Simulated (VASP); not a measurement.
# Ga3S2 (P6/mmm) in VASP: single point with PBE

Aim: the single point of Ga3S2 with PBE.

All numbers are computed with VASP 6.6.1; they aren't measurements. Logs are shortened: lines on timing, memory, paths and dates and some standing lists are left out, and cuts for length are marked.

**1. The cell of the first run**

It takes space group P6/mmm (No. 191, hexagonal). Conventional cell: a = 5.521 Å, b = 5.521 Å, c = 4.886 Å, α = 90.00°, β = 90.00°, γ = 120.00°. Ga (site symmetry mmm) has 4 Ga at 2.76 Å and 6 S at 2.76 to 3.69 Å within 3.7 Å. Within 3.2 Å of S (site symmetry 6/mmm) lie 2 S at 2.44 Å. S (site symmetry 6/mmm) has 2 S at 2.44 Å and 6 Ga at 2.76 Å within 3.2 Å.

The cell was generated, and may not be a known phase.

**2. Single point, PBE**

Input file INCAR:

```
PREC = Accurate
ENCUT = 500
EDIFF = 1E-6
ISMEAR = 0
SIGMA = 0.2
LREAL = False
LASPH = True
NELM = 120
ALGO = Normal
ISIF = 2
LWAVE = False
LCHARG = True
GGA = PE
LELF = True
LVHAR = True
NBANDS = 34
GGA_COMPAT = False
```

Input file KPOINTS:

```
regular mesh
0
Gamma
  3 3 4
```

Input file POSCAR:

```
Ga3S2
1.0
    5.5205175221      0.0000000000      0.0000000000
   -2.7602587611      4.7809084162      0.0000000000
    0.0000000000      0.0000000000      4.8855900887
Ga S
3 2
Direct
    0.5000000000      0.0000000000      0.0000000000
    0.0000000000      0.5000000000      0.0000000000
    0.5000000000      0.5000000000      0.0000000000
    0.0000000000      0.0000000000      0.5000000000
    0.0000000000      0.0000000000      0.0000000000
```

Potentials or basis: VASP PAW PBE potentials, release 64 (Ga_d, S).

Started as:

```
cat potpaw_PBE.64/Ga_d/POTCAR potpaw_PBE.64/S/POTCAR > POTCAR
mpirun -np 1 vasp_std > vasp.out
```

OUTCAR:

```text
PREC = Accurate
   ENCUT = 500
   EDIFF = 1E-6
   ISMEAR = 0
   LREAL = False
   LASPH = True
   NELM = 120
   ISIF = 2
   GGA = PE

 ion  position               nearest neighbor table
   1  0.500  0.000  0.000-   2 2.76   2 2.76   5 2.76   5 2.76   3 2.76   3 2.76
   2  0.000  0.500  0.000-   1 2.76   1 2.76   3 2.76   3 2.76   5 2.76   5 2.76
   3  0.500  0.500  0.000-   5 2.76   5 2.76   2 2.76   2 2.76   1 2.76   1 2.76
   4  0.000  0.000  0.500-   5 2.44   5 2.44
   5  0.000  0.000  0.000-   4 2.44   4 2.44   3 2.76   3 2.76   1 2.76   1 2.76   2 2.76   2 2.76

  LATTYP: Found a hexagonal cell.
 ALAT       =     5.5205175221
 C/A-ratio  =     0.8849876971

  Lattice vectors:

 A1 = (   5.5205175221,   0.0000000000,   0.0000000000)
 A2 = (  -2.7602587611,   4.7809084162,   0.0000000000)
 A3 = (   0.0000000000,   0.0000000000,   4.8855900887)

Analysis of symmetry for initial positions (statically):
=====================================================================
 Subroutine PRICEL returns:
 Original cell was already a primitive cell.

 Routine SETGRP: Setting up the symmetry group for a
 hexagonal supercell.

 Subroutine GETGRP returns: Found 24 space group operations
 (whereof 24 operations were pure point group operations)
 out of a pool of 24 trial point group operations.

The static configuration has the point symmetry D_6h.

Analysis of symmetry for dynamics (positions and initial velocities):
=====================================================================
 Subroutine PRICEL returns:
 Original cell was already a primitive cell.

 Routine SETGRP: Setting up the symmetry group for a
 hexagonal supercell.

 Subroutine GETGRP returns: Found 24 space group operations
 (whereof 24 operations were pure point group operations)
 out of a pool of 24 trial point group operations.

The dynamic configuration has the point symmetry D_6h.

 Subroutine INISYM returns: Found 24 space group operations
 (whereof 24 operations are pure point group operations),
 and found     1 'primitive' translations

----------------------------------------------------------------------------------------

                                     Primitive cell

  volume of cell :     128.9458

  direct lattice vectors                    reciprocal lattice vectors
     5.520517522  0.000000000  0.000000000     0.181142437  0.104582635  0.000000000
    -2.760258761  4.780908416  0.000000000     0.000000000  0.209165270  0.000000000
[... 75 lines left out ...]
   EDIFF  = 0.1E-05   stopping-criterion for ELM
   LREAL  =      F    real-space projection
   EDIFFG = 0.1E-04   stopping-criterion for IOM
   NSW    =      0    number of steps for IOM
   IBRION =     -1    ionic relax: 0-MD 1-quasi-New 2-CG
   NFREE  =      0    steps in history (QN), initial steepest desc. (CG)
   ISIF   =      2    stress and relaxation
   ISYM   =      2    0-nonsym 1-usesym 2-fastsym
   POTIM  = 0.5000    time-step for ionic-motion
   TEBEG  =    0.0;   TEEND  =   0.0 temperature during run
   PSTRESS=    0.0 pullay stress
   NELECT =      51.0000    total number of electrons
   NUPDOWN=      -1.0000    fix difference up-down
   EMIN   =  10.00;   EMAX   =-10.00  energy-range for DOS
   EFERMI =   0.00;   METHOD = LEGACY
   ISMEAR =     0;   SIGMA  =   0.20  broadening in eV -4-tet -1-fermi 0-gaus
   EFERMI_NEDOS =   21; number of points for ismear=-14 and -15
   IALGO  =     38    algorithm
   IMIX   =      4    mixing-type and parameters
     AMIX     =   0.40;   BMIX     =  1.00
     AMIX_MAG =   1.60;   BMIX_MAG =  1.00
  volume/ion in A,a.u.               =      25.79       174.03
  Fermi-wavevector in a.u.,A,eV,Ry     =   1.201699  2.270882 19.647918  1.444081
  Thomas-Fermi vector in A             =   2.337501
   LORBIT       =      0    0 simple, 1 ext, 2 COOP (PROOUT), +10 PAW based schemes
   GGA     = PE    functional components
   LHFCALC =     F    Hartree Fock is set to
   AEXX    =    0.0000 exact exchange contribution
   IVDW    =     0    specifies the selected vdW correction
   LEPSILON=     F    determine dielectric tensor
   LRPA    =     F    only Hartree local field effects (RPA)
 non-spin polarized calculation
 Gauss-broadening in eV      SIGMA  =   0.20
  energy-cutoff  :      500.00
  volume of cell :      128.95
 maximum number of plane-waves:      3300
   NGX = 21   NGY = 21   NGZ = 17

 number of electron      51.0000054 magnetization

 Free energy of the ion-electron system (eV)
  ---------------------------------------------------
  ext. energy  EPLUGINS =         0.00000000
  ---------------------------------------------------
  free energy    TOTEN  =       -15.70117994 eV

  energy without entropy =      -15.67555386  energy(sigma->0) =      -15.68836690

 E-fermi :   3.2705     XC(G=0):  -8.8289

 val. band max:        2.5843511410   @ k =   0.0000   0.0000   0.2500
 cond. band min:       3.4115336856   @ k =   0.3333   0.0000   0.5000
 fundamental gap:      0.8271825445
 Fermi energy:         3.2705136673

 k-point     1 :       0.0000    0.0000    0.0000
  band No.  band energies     occupation
      1     -12.5959      2.00000
      2     -12.5140      2.00000
      3     -12.4492      2.00000
      4     -12.4492      2.00000
      5     -12.3919      2.00000
      6     -12.2984      2.00000
[... 322 lines left out ...]
     33       8.6865      0.00000
     34       8.6865      0.00000

------------------------ aborting loop because EDIFF is reached ----------------------------------------

  FORCE on cell =-STRESS in cart. coord.  units (eV):
  Direction    XX          YY          ZZ          XY          YZ          ZX
  --------------------------------------------------------------------------------------
  -------------------------------------------------------------------------------------
  Total        0.0448907      0.0448907      0.2094848     -0.0000000     -0.0000000      0.0000000
  in kB        0.5577753      0.5577753      2.6028908     -0.0000000     -0.0000000      0.0000000
  external PRESSURE =       1.2394804 kB  Pullay stress =       0.0000000 kB

 VOLUME and BASIS-vectors are now :
 -----------------------------------------------------------------------------
  energy-cutoff  :      500.00
  volume of cell :      128.95
      direct lattice vectors                 reciprocal lattice vectors
     5.520517522  0.000000000  0.000000000     0.181142437  0.104582635  0.000000000
    -2.760258761  4.780908416  0.000000000     0.000000000  0.209165270  0.000000000
     0.000000000  0.000000000  4.885590089     0.000000000  0.000000000  0.204683566

 POSITION                                       TOTAL-FORCE (eV/Angst)
 -----------------------------------------------------------------------------------
      2.76026      0.00000      0.00000         0.000000      0.000000      0.000000
     -1.38013      2.39045      0.00000        -0.000000      0.000000      0.000000
      1.38013      2.39045      0.00000        -0.000000      0.000000      0.000000
      0.00000      0.00000      2.44280         0.000000      0.000000      0.000000
      0.00000      0.00000      0.00000         0.000000      0.000000      0.000000
 -----------------------------------------------------------------------------------
    total drift:                               -0.000000      0.000000     -0.000000

  FREE ENERGIE OF THE ION-ELECTRON SYSTEM (eV)
  ---------------------------------------------------
  free  energy   TOTEN  =       -15.7011799422 eV

  energy  without entropy=      -15.6755538592  energy(sigma->0) =      -15.68836690
```

OSZICAR:

```text
N       E                     dE             d eps       ncg     rms          rms(c)
DAV:   1     0.399260505387E+03    0.39926E+03   -0.23355E+04   662   0.213E+03
DAV:   2     0.461807025141E+02   -0.35308E+03   -0.33930E+03   652   0.516E+02
DAV:   3    -0.129873845496E+02   -0.59168E+02   -0.56933E+02   762   0.151E+02
DAV:   4    -0.162612130690E+02   -0.32738E+01   -0.32538E+01   702   0.363E+01
DAV:   5    -0.163841363697E+02   -0.12292E+00   -0.12264E+00   886   0.622E+00    0.116E+01
DAV:   6    -0.157268013270E+02    0.65734E+00   -0.94581E-01   908   0.999E+00    0.700E+00
DAV:   7    -0.157055506703E+02    0.21251E-01   -0.27917E-01   750   0.287E+00    0.239E+00
DAV:   8    -0.157017805501E+02    0.37701E-02   -0.61484E-02   706   0.188E+00    0.312E-01
DAV:   9    -0.157006993044E+02    0.10812E-02   -0.12430E-02   796   0.949E-01    0.242E-01
DAV:  10    -0.157009910197E+02   -0.29172E-03   -0.17703E-03   730   0.347E-01    0.615E-02
DAV:  11    -0.157011698927E+02   -0.17887E-03   -0.49276E-04   690   0.136E-01    0.217E-02
DAV:  12    -0.157011815376E+02   -0.11645E-04   -0.61845E-05   876   0.427E-02    0.350E-02
DAV:  13    -0.157011798030E+02    0.17345E-05   -0.82036E-06   678   0.270E-02    0.407E-03
DAV:  14    -0.157011799422E+02   -0.13917E-06   -0.30101E-06   592   0.929E-03
   1 F= -.15701180E+02 E0= -.15688367E+02  d E =-.256261E-01
```

stdout:

```text
POSCAR found type information on POSCAR GaS
 POSCAR found :  2 types and       5 ions
 scaLAPACK will be used
 LDA part: xc-table for (Slater+PW92), standard interpolation
 POSCAR, INCAR and KPOINTS ok, starting setup
 FFT: planning ... GRIDC
 FFT: planning ... GRID_SOFT
 FFT: planning ... GRID
 WAVECAR not read
 entering main loop
```

Wall time 47 s (1 thread of Intel Xeon 8481C, shared host); peak memory 0.23 GiB.

What came out:

```
Free energy            : -15.7012 eV
Pressure               : 0.1 GPa
Band gap on the k mesh : zero (an odd number of electrons rules out a gap without spin polarisation)
```

Caveat: the k points lie up to 0.44 Å⁻¹ apart, too coarse for converged energies and pressures of a metal.

The gap in the log of VASP goes by the Fermi energy; the results here count the filled bands.